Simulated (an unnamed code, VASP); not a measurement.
# Two plane-wave programs on Cu19Pt

```
CELL_PARAMETERS angstrom
5.03915 0.00000 0.00000
-2.51957 4.36403 0.00000
0.00000 0.00000 20.22893
ATOMIC_POSITIONS crystal
Cu 0.00000 0.00000 0.29629
Cu 0.00018 0.50009 0.29632
Cu 0.49991 0.99982 0.29632
Cu 0.49991 0.50009 0.29632
Cu 0.33080 0.16540 0.39605
Cu 0.33333 0.66667 0.39760
Cu 0.83460 0.16540 0.39605
Cu 0.83460 0.66920 0.39605
Cu 0.66667 0.83333 0.50000
Cu 0.16667 0.33333 0.50000
Cu 0.16667 0.83333 0.50000
Cu 0.00253 0.50126 0.60395
Cu 0.00000 0.00000 0.60240
Cu 0.49874 0.50126 0.60395
Cu 0.49874 0.99747 0.60395
Cu 0.33333 0.66667 0.70371
Cu 0.33316 0.16658 0.70368
Cu 0.83342 0.66684 0.70368
Cu 0.83342 0.16658 0.70368
Pt 0.66667 0.33333 0.50000
```

Alike in both runs: functional PBEsol; k mesh 6 × 6 × 1; occupations methfessel-paxton of order 1, width 0.1 eV; no spin polarisation.

The unnamed code relaxed the structure, and its values are those at the end. VASP's run is a single point on that final structure, the one shown.

|  | VASP | unnamed code |
| --- | --- | --- |
| version | VASP 6.6.1 | unnamed code |
| potentials or method | VASP PAW PBE potentials, release 64 (Cu, Pt) | scalar-relativistic, plane waves, PAW |
| plane-wave cutoff (eV) | 520 | 420 |
| valence electrons in the cell | 219 | 379 |

|  | VASP | unnamed code | unnamed code less VASP |
| --- | --- | --- | --- |
| gap on the k mesh at the Fermi level (eV) | none | none | - |
| rms of the force components (eV/Å) | 0.015 | 0.005 | -0.0098 |

VASP's potentials were made for PBE, not for PBEsol, and the unnamed code warns of the same on its side. A gap of «none» marks a metal or a gap that the smearing closes. With one functional, cell and mesh, what is left measures potentials, basis and numerics. VASP's potentials hold 219 valence electrons a cell and the unnamed code's 379, so a difference there can come from the potentials and not from the codes. The unnamed code's warnings: structure snapped to symmetry, vacuum density over bound.

Neither program's run includes spin-orbit coupling.

How long it took:

- unnamed code: 9.7 s of wall time on 1 NVIDIA H100 GPU, with 2 threads of an AMD EPYC 7R13 (Zen 3).

Each time is that of a single run on a host shared with other jobs, which can slow it. The unnamed code's time covers its whole relaxation, of 3 steps. The unnamed code was a development build.
